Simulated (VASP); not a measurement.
## WS2: single point with r2SCAN

WS2, a slab with vacuum:

```
W S
1.0
     3.18143    0.00000    0.00000
    -1.59072    2.75520    0.00000
     0.00000    0.00000   23.68816
W S
2 4
Direct
  0.66667 0.33333 0.36206
  0.33333 0.66667 0.63794
  0.66667 0.33333 0.70376
  0.33333 0.66667 0.42789
  0.66667 0.33333 0.57211
  0.33333 0.66667 0.29624
```

| Item | Value |
| --- | --- |
| Program | VASP 6.6.1 |
| Task | single point |
| Functional | r2SCAN |
| Potentials or basis | VASP PAW PBE potentials, release 64 (W_sv, S) |
| Cutoff | 520 eV |
| k mesh | 10 × 10 × 2 |
| Occupations | fermi-dirac, width 0.05 eV |
| Spin | no spin polarisation |

| Item | Value |
| --- | --- |
| Largest force | 0.022 eV/Å |
| Band gap on the k mesh | 1.80 eV (least direct gap 2.26 eV) |

Forces on the atoms (eV/Å):
```
W    0.000  0.000 -0.001
W    0.000  0.000  0.001
S    0.000  0.000  0.021
S    0.000  0.000  0.022
S    0.000  0.000 -0.022
S    0.000  0.000 -0.021
```

Levels at points of the mesh, in eV from the valence-band top:
| k point | band 24 | band 25 | band 26 | band 27 | band 28 | band 29 |
| --- | --- | --- | --- | --- | --- | --- |
| (0.00, 0.00, 0.00) | -2.09 | -0.48 | 0.00 | 2.76 | 2.76 | 2.76 |
| (0.50, 0.00, 0.00) | -1.72 | -1.32 | -1.28 | 2.69 | 2.70 | 3.12 |
| (0.00, 0.00, 0.50) | -2.09 | -0.48 | 0.00 | 2.76 | 2.76 | 2.76 |
| (0.50, 0.00, 0.50) | -1.72 | -1.32 | -1.28 | 2.69 | 2.70 | 3.12 |

It took 14 min on 1 thread of Intel(R) Xeon(R) Platinum 8559C (Emerald Rapids), on a shared host, peak memory 0.44 GiB.

Caveat: there is no dipole correction, which matters where the two faces differ; the PAW data sets were made with another functional, which shifts forces and pressure a little; spin-orbit coupling is left out, which moves the levels of the heavy elements.
